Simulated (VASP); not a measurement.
# Be6S (Fm-3m) in VASP: notebook, part 2 of 2

VASP 6.6.1. Earlier steps stand in the parts before.

### Step 3. Relaxation of cell and atoms, PBE

This run uses another cell than the first one, of 10.73 Å³/atom.

Contents of INCAR:

```
SYSTEM = Be6S
PREC     = Accurate       ! precision mode
ENCUT    = 600            ! plane-wave cutoff, eV
EDIFF    = 1E-7           ! SCF threshold, eV
ISMEAR   = 0              ! smearing method
SIGMA    = 0.2            ! smearing width, eV
LREAL    = .FALSE.        ! projectors in reciprocal space
LASPH    = .TRUE.         ! aspherical terms in the spheres
NELM     = 120            ! most SCF steps
ALGO     = Normal         ! electronic algorithm
ISIF     = 3              ! what is computed and relaxed
LWAVE    = .FALSE.        ! write WAVECAR
LCHARG   = .FALSE.        ! write CHGCAR
GGA      = PE             ! functional
IBRION   = 2              ! ionic algorithm
NSW      = 36             ! ionic steps
EDIFFG   = -0.08          ! ionic threshold
GGA_COMPAT= .FALSE.      
NELMIN   = 4
```

Contents of KPOINTS:

```
Automatic mesh
0
G
  4 4 4
  0 0 0
```

Contents of POSCAR:

```
Be6S
1.0
    0.0000000000      3.3487888800      3.3487888800
    3.3487888800      0.0000000000      3.3487888800
    3.3487888800      3.3487888800      0.0000000000
Be S
6 1
Direct
    0.6937826800      0.3062173200      0.3062173200
    0.3062173200      0.6937826800      0.6937826800
    0.3062173200      0.6937826800      0.3062173200
    0.6937826800      0.3062173200      0.6937826800
    0.3062173200      0.3062173200      0.6937826800
    0.6937826800      0.6937826800      0.3062173200
    0.0000000000      0.0000000000      0.0000000000
```

Potentials or basis: VASP PAW PBE potentials, release 64 (Be, S).

Command:

```
$ cat potpaw_PBE.64/Be/POTCAR potpaw_PBE.64/S/POTCAR > POTCAR
$ mpirun -np 1 vasp_std > vasp.out
```

OUTCAR:

```text
SYSTEM = Be6S
   PREC = Accurate
   ENCUT = 600
   EDIFF = 1E-7
   ISMEAR = 0
   LREAL = .FALSE.
   LASPH = .TRUE.
   NELM = 120
   ISIF = 3
   GGA = PE
   IBRION = 2
   NSW = 36
   EDIFFG = -0.08
   NELMIN = 4

 ion  position               nearest neighbor table
   1  0.694  0.306  0.306-   3 1.84   4 1.84   5 1.84   6 1.84   7 2.05
   2  0.306  0.694  0.694-   3 1.84   4 1.84   5 1.84   6 1.84   7 2.05
   3  0.306  0.694  0.306-   1 1.84   2 1.84   5 1.84   6 1.84   7 2.05
   4  0.694  0.306  0.694-   1 1.84   2 1.84   5 1.84   6 1.84   7 2.05
   5  0.306  0.306  0.694-   1 1.84   2 1.84   3 1.84   4 1.84   7 2.05
   6  0.694  0.694  0.306-   1 1.84   2 1.84   3 1.84   4 1.84   7 2.05
   7  0.000  0.000  0.000-   1 2.05   2 2.05   3 2.05   4 2.05   5 2.05   6 2.05

  LATTYP: Found a face centered cubic cell.
 ALAT       =     6.6975777600

  Lattice vectors:

 A1 = (   0.0000000000,   3.3487888800,   3.3487888800)
 A2 = (   3.3487888800,   0.0000000000,   3.3487888800)
 A3 = (   3.3487888800,   3.3487888800,   0.0000000000)

Analysis of symmetry for initial positions (statically):
=====================================================================
 Subroutine PRICEL returns:
 Original cell was already a primitive cell.

 Routine SETGRP: Setting up the symmetry group for a
 face centered cubic supercell.

 Subroutine GETGRP returns: Found 48 space group operations
 (whereof 48 operations were pure point group operations)
 out of a pool of 48 trial point group operations.

The static configuration has the point symmetry O_h .

Analysis of symmetry for dynamics (positions and initial velocities):
[... 194 lines left out ...]

 number of electron      17.9999999 magnetization

 E-fermi :   3.4934     XC(G=0):  -8.8912

 val. band max:        3.4389508801   @ k =   0.2500   0.0000   0.0000
 cond. band min:       3.8073671093   @ k =  -0.2500   0.5000   0.2500
 fundamental gap:      0.3684162292
 Fermi energy:         3.4933831404

 k-point     1 :       0.0000    0.0000    0.0000
  band No.  band energies     occupation
      1     -13.1775      2.00000
      2      -3.9345      2.00000
      3      -3.9345      2.00000
      4      -3.9345      2.00000
      5      -2.8289      2.00000
      6       1.9855      2.00000
      7       1.9855      2.00000
      8       1.9855      2.00000
      9       3.2110      1.95414
     10       3.2110      1.95414
     11       3.2110      1.95414
     12       4.8583      0.00000
     13       4.9413      0.00000
[... 355 lines left out ...]
--------------------------------------- Ionic step        8  -------------------------------------------

 number of electron      18.0000000 magnetization

 Free energy of the ion-electron system (eV)
  ---------------------------------------------------
  ext. energy  EPLUGINS =         0.00000000
  ---------------------------------------------------
  free energy    TOTEN  =       -22.54713539 eV

  energy without entropy =      -22.50139241  energy(sigma->0) =      -22.52426390

 E-fermi :   3.7239     XC(G=0):  -9.0449

 val. band max:        3.7027971771   @ k =  -0.2500   0.2500   0.0000
 cond. band min:       4.0036514958   @ k =  -0.2500   0.5000   0.2500
 fundamental gap:      0.3008543187
 Fermi energy:         3.7238928153

 k-point     1 :       0.0000    0.0000    0.0000
  band No.  band energies     occupation
      1     -11.9736      2.00000
      2      -3.3457      2.00000
      3      -2.6721      2.00000
      4      -2.6721      2.00000
      5      -2.6721      2.00000
      6       2.4033      2.00000
      7       2.4033      2.00000
      8       2.4033      2.00000
      9       2.9126      2.00000
     10       2.9126      2.00000
     11       2.9126      2.00000
     12       4.3185      0.00003
     13       5.5724      0.00000
[... 144 lines left out ...]
  FREE ENERGIE OF THE ION-ELECTRON SYSTEM (eV)
  ---------------------------------------------------
  free  energy   TOTEN  =       -22.5471353858 eV

  energy  without entropy=      -22.5013924084  energy(sigma->0) =      -22.52426390

 reached required accuracy - stopping structural energy minimisation
```

CONTCAR:

```text
Be6S
   1.00000000000000
     0.0000000000000000    3.6109738004658980    3.6109738004658980
     3.6109738004658980    0.0000000000000000    3.6109738004658980
     3.6109738004658980    3.6109738004658980    0.0000000000000000
  Be              S
     6     1
Direct
     0.7109960523906325    0.2890039476093675    0.2890039476093675
     0.2890039476093675    0.7109960523906325    0.7109960523906325
     0.2890039476093675    0.7109960523906325    0.2890039476093675
     0.7109960523906325    0.2890039476093675    0.7109960523906325
     0.2890039476093675    0.2890039476093675    0.7109960523906325
     0.7109960523906325    0.7109960523906325    0.2890039476093675
     0.0000000000000000    0.0000000000000000    0.0000000000000000

  0.00000000E+00  0.00000000E+00  0.00000000E+00
  0.00000000E+00  0.00000000E+00  0.00000000E+00
  0.00000000E+00  0.00000000E+00  0.00000000E+00
  0.00000000E+00  0.00000000E+00  0.00000000E+00
  0.00000000E+00  0.00000000E+00  0.00000000E+00
  0.00000000E+00  0.00000000E+00  0.00000000E+00
  0.00000000E+00  0.00000000E+00  0.00000000E+00
```

Wall time 98 s (1 thread of Intel Xeon 8481C, shared host); peak memory 0.23 GiB.

What came out:

- Free energy: -22.5471 eV
- Relaxed volume: 13.45 Å³/atom
- Relaxed cell: a = 5.107 Å, b = 5.107 Å, c = 5.107 Å, α = 60.00°, β = 60.00°, γ = 60.00°
- Space group after relaxing (to 0.1 Å): Fm-3m (No. 225)
- Energy gained by relaxing: 428.8 meV/atom
- Ionic steps: 8
- Pressure after relaxing: 0.1 GPa
- Largest force after relaxing: 0.003 eV/Å
- Band gap on the k mesh: zero (bands 9 and 10 overlap by 1.45 eV)

Forces on the atoms (eV/Å):
```
Be   0.003  0.000  0.000
Be  -0.003  0.000  0.000
Be   0.000  0.003  0.000
Be   0.000 -0.003  0.000
Be   0.000  0.000  0.003
Be   0.000  0.000 -0.003
S    0.000  0.000  0.000
```

Step by step:
```csv
step,energy change (eV),largest force (eV/Å),pressure (GPa),volume (Å³)
1,0.0000,4.9503,31.41,75.11
2,-1.9342,2.2314,-3.87,100.37
3,-2.8862,0.5661,3.93,88.84
4,-2.8876,0.5038,4.24,88.55
5,-2.9923,0.1851,0.79,92.94
6,-3.0002,0.0803,-0.34,94.65
7,-3.0001,0.0876,-0.26,94.53
8,-3.0014,0.0033,0.09,94.17
```

Final structure:
```
Be S
1.0
     0.00000    3.61097    3.61097
     3.61097    0.00000    3.61097
     3.61097    3.61097    0.00000
Be S
6 1
Direct
  0.71100 0.28900 0.28900
  0.28900 0.71100 0.71100
  0.28900 0.71100 0.28900
  0.71100 0.28900 0.71100
  0.28900 0.28900 0.71100
  0.71100 0.71100 0.28900
  0.00000 0.00000 0.00000
```

Caveat: the k points lie up to 0.38 Å⁻¹ apart in the final cell, too coarse for converged energies and pressures of a metal; the volume moved by over 15 % at a fixed basis, so the end points are rough.

The gap in the log of VASP goes by the Fermi energy; the results here count the filled bands.